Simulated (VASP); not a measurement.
**Nb: single point with r2SCAN+U**

The system is Nb.

```
Nb
1.0
    -1.65228    1.65228    1.65228
     1.65228   -1.65228    1.65228
     1.65228    1.65228   -1.65228
Nb
1
Direct
  0.00000 0.00000 0.00000
```

| Property | Result |
| --- | --- |
| Program | VASP 6.6.1 |
| Task | single point |
| Functional | r2SCAN |
| Potentials or basis | VASP PAW PBE potentials, release 64 (Nb_sv) |
| Cutoff | 550 eV |
| k mesh | 18 × 18 × 18, shifted |
| Occupations | gaussian, width 0.1 eV |
| Spin | no spin polarisation |
| Hubbard terms | Nb d U = 6.0 eV |

* Pressure: 19.6 GPa
* Band gap on the k mesh: zero (an odd number of electrons rules out a gap without spin polarisation)

Levels at points of the mesh, in eV from the Fermi level:
```
           k point  band 5  band 6  band 7  band 8  band 9  band 10
(0.03, 0.03, 0.03)   -6.91    0.65    0.65    0.98    4.18     4.18
```

Eigenvalues of the final occupation matrices:
```
    site  spin  trace               eigenvalues
site 1 d     1   1.02  0.16 0.16 0.24 0.24 0.24
site 1 d     2   1.02  0.16 0.16 0.24 0.24 0.24
```

It took 100 s on 1 thread of Intel(R) Xeon(R) Processor (Emerald Rapids), on a shared host, peak memory 0.18 GiB.

Caveat: the cell stands under pressure; the PAW data sets were made with another functional, which shifts forces and pressure a little; U without spin polarisation on a metal has little footing; the U is typed as a test and isn't derived for this compound.
